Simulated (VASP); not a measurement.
Wanted: the native input for a VASP 6.6.1 run.

| Quantity | Value |
| --- | --- |
| Task | single point |
| Functional | PBE |
| Dispersion | D3(BJ) |
| Potentials or basis | VASP PAW PBE potentials, release 64 (Ti_sv, C) |
| Cutoff | 520 eV |
| k mesh | 6 × 6 × 2 |
| Occupations | gaussian, width 0.1 eV |
| Spin | no spin polarisation |
| Dipole correction | no |
| Further INCAR settings | ALGO = Normal; EDIFF = 1e-06; NBANDS = 42 |

The structure of TiC12 lies in POSCAR:

```
TiC12
1.0
    4.3026803145     -0.0000000029      0.0000000000
   -2.1513401547      3.7262304582      0.0000000000
    0.0000000000      0.0000000000      7.0642074825
Ti C
1 12
Direct
    0.0000000000      0.0000000000      0.0000000000
    0.0000000000      0.6676266565      0.7358300974
    0.6676266565      0.0000000000      0.7358300974
    0.3323733435      0.3323733435      0.7358300974
    0.6676266565      0.6676266565      0.7358300974
    0.3323733435      0.0000000000      0.7358300974
    0.0000000000      0.3323733435      0.7358300974
    0.0000000000      0.6676266565      0.2641699026
    0.6676266565      0.0000000000      0.2641699026
    0.3323733435      0.3323733435      0.2641699026
    0.6676266565      0.6676266565      0.2641699026
    0.3323733435      0.0000000000      0.2641699026
    0.0000000000      0.3323733435      0.2641699026
```

These files were run (other wordings do the same):

INCAR

```
SYSTEM = TiC12
PREC = Accurate
ENCUT = 520
EDIFF = 1E-6
ISMEAR = 0
SIGMA = 0.1
LREAL = .FALSE.
LASPH = .TRUE.
NELM = 80
ALGO = Normal
ISIF = 2
LWAVE = .FALSE.
LCHARG = .FALSE.
GGA = PE
IVDW = 12
NBANDS = 42
```

KPOINTS

```
Automatic mesh
0
G
  6 6 2
  0 0 0
```

Potentials or basis: VASP PAW PBE potentials, release 64 (Ti_sv, C).

Launch:

```sh
$ cat potpaw_PBE.64/Ti_sv/POTCAR potpaw_PBE.64/C/POTCAR > POTCAR
$ mpirun -np 1 vasp_std > vasp.out
```

It gave:

```json
{
 "Pressure": "0.3 GPa",
 "Largest force": "0.048 eV/Å",
 "Band gap on the k mesh": "zero (bands 30 and 31 overlap by 1.59 eV)",
 "Dispersion energy per atom": "-0.163 eV"
}
```

Caveat: the k points lie up to 0.44 Å⁻¹ apart, too coarse for converged energies and pressures of a metal.

Wall time 36 s on 1 thread of Intel(R) Xeon(R) 6975P-C (Granite Rapids), with other jobs on the host, peak memory 0.24 GiB.
